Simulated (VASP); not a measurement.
Wanted: the native input for a VASP 6.6.1 run.

```yaml
Task: single point
Functional: PBE
Potentials_or_basis: VASP PAW PBE potentials, release 64 (Co)
Cutoff: 600 eV
k_mesh: 8 × 8 × 6
Occupations: gaussian, width 0.1 eV
Spin: collinear spin, ferromagnetic start
Starting_moments: "[3.0] μB"
Dipole_correction: no
Further_INCAR_settings: ALGO = Normal; EDIFF = 1e-06; NBANDS = 14
```

The structure of Co lies in POSCAR:

```
Co
1.0
    2.3387594590      0.0000000000      0.0000000000
    0.0000000000      2.3387594590      0.0000000000
    0.0000000000      0.0000000000      2.3347704242
Co
1
Direct
    0.5000000000      0.5000000000      0.0000000000
```

The cell was generated, and may not be a known phase.

The input as run:

INCAR

```
PREC = Accurate ; ENCUT = 600
EDIFF = 1E-6 ; ISMEAR = 0
SIGMA = 0.1 ; LREAL = F
LASPH = T ; NELM = 200
ALGO = Normal ; ISIF = 2
LWAVE = F ; LCHARG = T
ISPIN = 2 ; MAGMOM = 3
LORBIT = 11 ; LMAXMIX = 4
GGA = PE ; LELF = T
LVHAR = T ; NBANDS = 14
GGA_COMPAT = F
```

KPOINTS

```
regular mesh
0
Gamma
  8 8 6
```

Potentials or basis: VASP PAW PBE potentials, release 64 (Co).

Command:

```console
$ cat potpaw_PBE.64/Co/POTCAR > POTCAR
$ mpirun -np 1 vasp_std > vasp.out
```

Results of the run:

* Pressure: -0.6 GPa
* Net moment: 1.88 μB per cell
* Site moments: Co +1.89 μB
* Valence electrons inside the program's atomic spheres: Co 8.17

Caveat: the k points lie up to 0.45 Å⁻¹ apart.

Run time: 34 s on 1 thread of Intel Xeon 8481C (shared host), peak memory 0.14 GiB.
